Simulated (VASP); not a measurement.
# GaSb (P1) in VASP: a series of runs

The runs below take GaSb through single point, with PBE.

Everything below comes from runs of VASP 6.6.1. Logs are shortened: lines on timing, memory, paths and dates and some standing lists are left out, and cuts for length are marked.

**1. The cell of the first run**

The typed cell holds 16 atoms: a = 8.777 Å, b = 8.777 Å, c = 8.777 Å, α = 60.00°, β = 60.00°, γ = 60.00°.

**2. Single point, PBE**

INCAR

```
PREC     = Accurate       # precision mode
ENCUT    = 520            # plane-wave cutoff, eV
EDIFF    = 1E-7           # SCF threshold, eV
ISMEAR   = -1             # smearing method
SIGMA    = 0.026          # smearing width, eV
LREAL    = Auto         
LASPH    = T              # aspherical terms in the spheres
NELM     = 100            # most SCF steps
ALGO     = Normal         # electronic algorithm
ISIF     = 2              # what is computed and relaxed
LWAVE    = F              # write WAVECAR
LCHARG   = F              # write CHGCAR
GGA      = PE             # functional
NBANDS   = 86             # bands
```

KPOINTS

```
regular mesh
0
Gamma
  2 2 2
```

POSCAR

```
GaSb
1.0
    0.0000000000      6.2061580000      6.2061580000
    6.2061580000      0.0000000000      6.2061580000
    6.2061580000      6.2061580000      0.0000000000
Ga Sb
8 8
Direct
   -0.0054450757      0.0152082818     -0.0090808194
   -0.0064193499      0.0093575607      0.5022497816
   -0.0036691783      0.5154671376     -0.0060091122
   -0.0016871952      0.5036088350      0.4985849538
    0.4954468610     -0.0008988653      0.0098639932
    0.5058179312     -0.0072207314      0.4968136486
    0.4958398578      0.5002229237      0.0096094073
    0.5019195451      0.4901984448      0.5017187767
    0.1340463778      0.1200446395      0.1230945135
    0.1267844776      0.1288844886      0.6204802553
    0.1268719714      0.6219467020      0.1238947671
    0.1223293864      0.6251258025      0.6260452119
    0.6183187731      0.1336546701      0.1296054661
    0.6242830105      0.1157564793      0.6271715931
    0.6246247679      0.6199370045      0.1300553418
    0.6282723547      0.6258574951      0.6227428467
```

Potentials or basis: VASP PAW PBE potentials, release 64 (Ga_d, Sb).

The run is started by

```console
> cat potpaw_PBE.64/Ga_d/POTCAR potpaw_PBE.64/Sb/POTCAR > POTCAR
> mpirun -np 1 vasp_std > vasp.out
```

OUTCAR:

```text
PREC = Accurate
   ENCUT = 520
   EDIFF = 1E-7
   ISMEAR = -1
   LREAL = Auto
   LASPH = T
   NELM = 100
   ISIF = 2
   GGA = PE

 ion  position               nearest neighbor table
   1  0.995  0.015  0.991-  10 2.66  13 2.70   9 2.70  11 2.82
   2  0.994  0.009  0.502-  14 2.65  10 2.66   9 2.72  12 2.75
   3  0.996  0.515  0.994-  11 2.63  12 2.64  15 2.67   9 2.83
   4  0.998  0.504  0.499-  16 2.65  12 2.67  10 2.69  11 2.69
   5  0.495  0.999  0.010-   9 2.59  13 2.70  15 2.72  14 2.74
   6  0.506  0.993  0.497-  16 2.63  13 2.64  14 2.66  10 2.72
[... 8 lines left out ...]
  15  0.625  0.620  0.130-   7 2.64   8 2.66   3 2.67   5 2.72
  16  0.628  0.626  0.623-   6 2.63   4 2.65   8 2.75   7 2.77

  LATTYP: Found a face centered cubic cell.
 ALAT       =    12.4123160000

  Lattice vectors:

 A1 = (   0.0000000000,   6.2061580000,   6.2061580000)
 A2 = (   6.2061580000,   0.0000000000,   6.2061580000)
 A3 = (   6.2061580000,   6.2061580000,   0.0000000000)

Analysis of symmetry for initial positions (statically):
=====================================================================
 Subroutine PRICEL returns:
 Original cell was already a primitive cell.

 Routine SETGRP: Setting up the symmetry group for a
 face centered cubic supercell.

 Subroutine GETGRP returns: Found  1 space group operations
 (whereof  1 operations were pure point group operations)
 out of a pool of 48 trial point group operations.

The static configuration has the point symmetry C_1 .

Analysis of symmetry for dynamics (positions and initial velocities):
=====================================================================
 Subroutine PRICEL returns:
 Original cell was already a primitive cell.

 Routine SETGRP: Setting up the symmetry group for a
 face centered cubic supercell.

 Subroutine GETGRP returns: Found  1 space group operations
 (whereof  1 operations were pure point group operations)
 out of a pool of 48 trial point group operations.

The dynamic configuration has the point symmetry C_1 .

 Subroutine INISYM returns: Found  1 space group operations
 (whereof  1 operations are pure point group operations),
 and found     1 'primitive' translations

----------------------------------------------------------------------------------------

                                     Primitive cell

  volume of cell :     478.0777

  direct lattice vectors                    reciprocal lattice vectors
     0.000000000  6.206158000  6.206158000    -0.080565142  0.080565142  0.080565142
     6.206158000  0.000000000  6.206158000     0.080565142 -0.080565142  0.080565142
     6.206158000  6.206158000  0.000000000     0.080565142  0.080565142 -0.080565142

  length of vectors
     8.776832814  8.776832814  8.776832814     0.139542919  0.139542919  0.139542919

  position of ions in fractional coordinates (direct lattice)
     0.994554924  0.015208282  0.990919181
     0.993580650  0.009357561  0.502249782
     0.996330822  0.515467138  0.993990888
     0.998312805  0.503608835  0.498584954
     0.495446861  0.999101135  0.009863993
     0.505817931  0.992779269  0.496813649
[... 8 lines left out ...]
     0.624624768  0.619937005  0.130055342
     0.628272355  0.625857495  0.622742847

  ion indices of the primitive-cell ions
   primitive index   ion index
                 1           1
                 2           2
                 3           3
                 4           4
                 5           5
                 6           6
[... 8 lines left out ...]
                15          15
                16          16

----------------------------------------------------------------------------------------

 KPOINTS: regular mesh

Automatic generation of k-mesh.
 Grid dimensions read from file:
 generate k-points for:    2    2    2

 Generating k-lattice:

  Cartesian coordinates                     Fractional coordinates (reciprocal lattice)
    -0.040282571  0.040282571  0.040282571     0.500000000  0.000000000  0.000000000
     0.040282571 -0.040282571  0.040282571     0.000000000  0.500000000  0.000000000
     0.040282571  0.040282571 -0.040282571     0.000000000  0.000000000  0.500000000

  Length of vectors
     0.069771460  0.069771460  0.069771460

  Shift w.r.t. Gamma in fractional coordinates (k-lattice)
     0.000000000  0.000000000  0.000000000

 Subroutine IBZKPT returns following result:
 ===========================================

 Found      8 irreducible k-points:

 Following reciprocal coordinates:
            Coordinates               Weight
  0.000000  0.000000  0.000000      1.000000
  0.500000  0.000000  0.000000      1.000000
  0.000000  0.500000  0.000000      1.000000
  0.000000  0.000000  0.500000      1.000000
  0.500000  0.500000  0.500000      1.000000
  0.500000  0.500000  0.000000      1.000000
  0.000000  0.500000  0.500000      1.000000
  0.500000  0.000000  0.500000      1.000000
   k-points           NKPTS =      8   k-points in BZ     NKDIM =      8   number of bands    NBANDS=     86
   number of dos      NEDOS =    301   number of ions     NIONS =     16
   total plane-waves  NPLWV = 343000
   dimension x,y,z NGX =    70 NGY =   70 NGZ =   70
   dimension x,y,z NGXF=   140 NGYF=  140 NGZF=  140
   ions per type =               8   8
   NGX,Y,Z   is equivalent  to a cutoff of  13.26, 13.26, 13.26 a.u.
   NGXF,Y,Z  is equivalent  to a cutoff of  26.52, 26.52, 26.52 a.u.
 SYSTEM =  unknown system
   PREC   = accura    normal or accurate (medium, high low for compatibility)
   ISTART =      0    job   : 0-new  1-cont  2-samecut
   ICHARG =      2    charge: 1-file 2-atom 10-const
   ISPIN  =      1    spin polarized calculation?
   LNONCOLLINEAR =      F non collinear calculations
   LSORBIT =      F    spin-orbit coupling
   LASPH  =      T    aspherical Exc in radial PAW
   ENCUT  =  520.0 eV  38.22 Ry    6.18 a.u.  16.32 16.32 16.32*2*pi/ulx,y,z
   NELM   =    100;   NELMIN=  2; NELMDL= -5     # of ELM steps
   EDIFF  = 0.1E-06   stopping-criterion for ELM
   LREAL  =      T    real-space projection
   EDIFFG = 0.1E-05   stopping-criterion for IOM
   NSW    =      0    number of steps for IOM
   IBRION =     -1    ionic relax: 0-MD 1-quasi-New 2-CG
   NFREE  =      0    steps in history (QN), initial steepest desc. (CG)
   ISIF   =      2    stress and relaxation
   ISYM   =      2    0-nonsym 1-usesym 2-fastsym
   POTIM  = 0.5000    time-step for ionic-motion
   TEBEG  =    0.0;   TEEND  =   0.0 temperature during run
   PSTRESS=    0.0 pullay stress
   NELECT =     144.0000    total number of electrons
   NUPDOWN=      -1.0000    fix difference up-down
   EMIN   =  10.00;   EMAX   =-10.00  energy-range for DOS
   EFERMI =   0.00;   METHOD = LEGACY
   ISMEAR =    -1;   SIGMA  =   0.03  broadening in eV -4-tet -1-fermi 0-gaus
   EFERMI_NEDOS =   21; number of points for ismear=-14 and -15
   IALGO  =     38    algorithm
   IMIX   =      4    mixing-type and parameters
     AMIX     =   0.40;   BMIX     =  1.00
     AMIX_MAG =   1.60;   BMIX_MAG =  1.00
  volume/ion in A,a.u.               =      29.88       201.64
  Fermi-wavevector in a.u.,A,eV,Ry     =   1.097395  2.073775 16.385156  1.204275
  Thomas-Fermi vector in A             =   2.233754
   LORBIT       =      0    0 simple, 1 ext, 2 COOP (PROOUT), +10 PAW based schemes
   GGA     = PE    functional components
   LHFCALC =     F    Hartree Fock is set to
   AEXX    =    0.0000 exact exchange contribution
   IVDW    =     0    specifies the selected vdW correction
   LEPSILON=     F    determine dielectric tensor
   LRPA    =     F    only Hartree local field effects (RPA)
 non-spin polarized calculation
  energy-cutoff  :      520.00
  volume of cell :      478.08
 maximum number of plane-waves:     12939
 NGX is ok and might be reduce to    70
   NGX = 33   NGY = 33   NGZ = 33

 number of electron     143.9999996 magnetization

 Free energy of the ion-electron system (eV)
  ---------------------------------------------------
  ext. energy  EPLUGINS =         0.00000000
  ---------------------------------------------------
  free energy    TOTEN  =       -57.26896179 eV

  energy without entropy =      -57.26518124  energy(sigma->0) =      -57.26707152

 E-fermi :   4.5362     XC(G=0):  -8.8735

 val. band max:        4.4693479350   @ k =   0.0000   0.0000   0.0000
 cond. band min:       4.6008837293   @ k =   0.0000   0.0000   0.0000
 fundamental gap:      0.1315357943
 Fermi energy:         4.5361758237

 k-point     1 :       0.0000    0.0000    0.0000
  band No.  band energies     occupation
      1     -10.5818      2.00000
      2     -10.5718      2.00000
      3     -10.5650      2.00000
      4     -10.5597      2.00000
      5     -10.5528      2.00000
      6     -10.5429      2.00000
[... 76 lines left out ...]
     83       5.8719      0.00000
     84       7.1570      0.00000

 k-point     2 :       0.5000    0.0000    0.0000
  band No.  band energies     occupation
      1     -10.5807      2.00000
      2     -10.5704      2.00000
      3     -10.5628      2.00000
      4     -10.5582      2.00000
      5     -10.5522      2.00000
      6     -10.5421      2.00000
[... 76 lines left out ...]
     83       8.1079      0.00000
     84       8.1888      0.00000

 k-point     3 :       0.0000    0.5000    0.0000
  band No.  band energies     occupation
      1     -10.5789      2.00000
      2     -10.5697      2.00000
      3     -10.5625      2.00000
      4     -10.5595      2.00000
      5     -10.5542      2.00000
      6     -10.5434      2.00000
[... 76 lines left out ...]
     83       8.0853      0.00000
     84       8.1092      0.00000

 k-point     4 :       0.0000    0.0000    0.5000
  band No.  band energies     occupation
      1     -10.5791      2.00000
      2     -10.5695      2.00000
      3     -10.5627      2.00000
      4     -10.5597      2.00000
      5     -10.5544      2.00000
      6     -10.5441      2.00000
[... 76 lines left out ...]
     83       8.0769      0.00000
     84       8.1126      0.00000

 k-point     5 :       0.5000    0.5000    0.5000
  band No.  band energies     occupation
      1     -10.5802      2.00000
      2     -10.5702      2.00000
      3     -10.5630      2.00000
      4     -10.5584      2.00000
      5     -10.5528      2.00000
      6     -10.5411      2.00000
[... 76 lines left out ...]
     83       8.0758      0.00000
     84       8.1404      0.00000

 k-point     6 :       0.5000    0.5000    0.0000
  band No.  band energies     occupation
      1     -10.5786      2.00000
      2     -10.5695      2.00000
      3     -10.5624      2.00000
      4     -10.5587      2.00000
      5     -10.5537      2.00000
      6     -10.5425      2.00000
[... 76 lines left out ...]
     83       8.6920      0.00000
     84       8.7094      0.00000

 k-point     7 :       0.0000    0.5000    0.5000
  band No.  band energies     occupation
      1     -10.5798      2.00000
      2     -10.5697      2.00000
      3     -10.5620      2.00000
      4     -10.5585      2.00000
      5     -10.5527      2.00000
      6     -10.5406      2.00000
[... 76 lines left out ...]
     83       8.6548      0.00000
     84       8.6695      0.00000

 k-point     8 :       0.5000    0.0000    0.5000
  band No.  band energies     occupation
      1     -10.5788      2.00000
      2     -10.5691      2.00000
      3     -10.5623      2.00000
      4     -10.5585      2.00000
      5     -10.5536      2.00000
      6     -10.5433      2.00000
[... 76 lines left out ...]
     83       8.6399      0.00000
     84       8.7284      0.00000
 [bands above 84 left out]

------------------------ aborting loop because EDIFF is reached ----------------------------------------

  FORCE on cell =-STRESS in cart. coord.  units (eV):
  Direction    XX          YY          ZZ          XY          YZ          ZX
  --------------------------------------------------------------------------------------
  -------------------------------------------------------------------------------------
  Total        3.2012331      3.3347610      3.1408836      0.1986492      1.1934557     -0.7885886
  in kB       10.7282629     11.1757534     10.5260142      0.6657313      3.9996171     -2.6427897
  external PRESSURE =      10.8100102 kB  Pullay stress =       0.0000000 kB

 VOLUME and BASIS-vectors are now :
 -----------------------------------------------------------------------------
  energy-cutoff  :      520.00
  volume of cell :      478.08
      direct lattice vectors                 reciprocal lattice vectors
     0.000000000  6.206158000  6.206158000    -0.080565142  0.080565142  0.080565142
     6.206158000  0.000000000  6.206158000     0.080565142 -0.080565142  0.080565142
     6.206158000  6.206158000  0.000000000     0.080565142  0.080565142 -0.080565142

 POSITION                                       TOTAL-FORCE (eV/Angst)
 -----------------------------------------------------------------------------------
      6.24419     12.32217      6.26675        -0.090951      0.471000     -0.261441
      3.17512      9.28336      6.22439        -0.472505      0.046309     -0.010922
      9.36794     12.35225      9.38246        -0.428325      0.360116     -0.495535
      6.21977      9.28998      9.32116        -0.059795      0.003013      0.080520
      6.26180      3.13604      9.27540        -0.429279      0.159545      0.359962
      9.24465      6.22249      9.30053         0.368854     -0.121607     -0.079477
[... 8 lines left out ...]
      4.65457      4.68366      7.72395         0.196631     -0.014427      0.208366
      7.74901      7.76400      7.78333        -0.101071      0.136861     -0.689833
 -----------------------------------------------------------------------------------
    total drift:                                0.002770      0.003187      0.001596

  FREE ENERGIE OF THE ION-ELECTRON SYSTEM (eV)
  ---------------------------------------------------
  free  energy   TOTEN  =       -57.2689617892 eV

  energy  without entropy=      -57.2651812446  energy(sigma->0) =      -57.26707152
```

Run time: 9 min. Hardware: 1 thread of Intel Xeon 6975P-C (Granite Rapids), shared host; peak memory 0.77 GiB.

Results:

```
Free energy            : -57.2690 eV
Pressure               : 1.1 GPa
Largest force          : 0.962 eV/Å
Band gap on the k mesh : 0.13 eV
```

Forces on the atoms (eV/Å):
```
Ga  -0.091  0.471 -0.261
Ga  -0.473  0.046 -0.011
Ga  -0.428  0.360 -0.496
Ga  -0.060  0.003  0.081
Ga  -0.429  0.160  0.360
Ga   0.369 -0.122 -0.079
Ga  -0.218 -0.459  0.398
Ga   0.367  0.075  0.042
Sb   0.685 -0.631 -0.239
Sb  -0.064  0.081  0.059
Sb   0.589 -0.274  0.320
Sb  -0.077 -0.089  0.413
Sb  -0.608  0.094 -0.045
Sb   0.341  0.162 -0.059
Sb   0.197 -0.014  0.208
Sb  -0.101  0.137 -0.690
```

Stress tensor (GPa, compression positive):
```
 1.07  0.07 -0.26
 0.07  1.12  0.40
-0.26  0.40  1.05
```

Caveat: the k points lie up to 0.44 Å⁻¹ apart; the atoms stand as in a frame of molecular dynamics; spin-orbit coupling is left out, which moves the levels of the heavy elements.

(Part 1 of 2 ends here.)
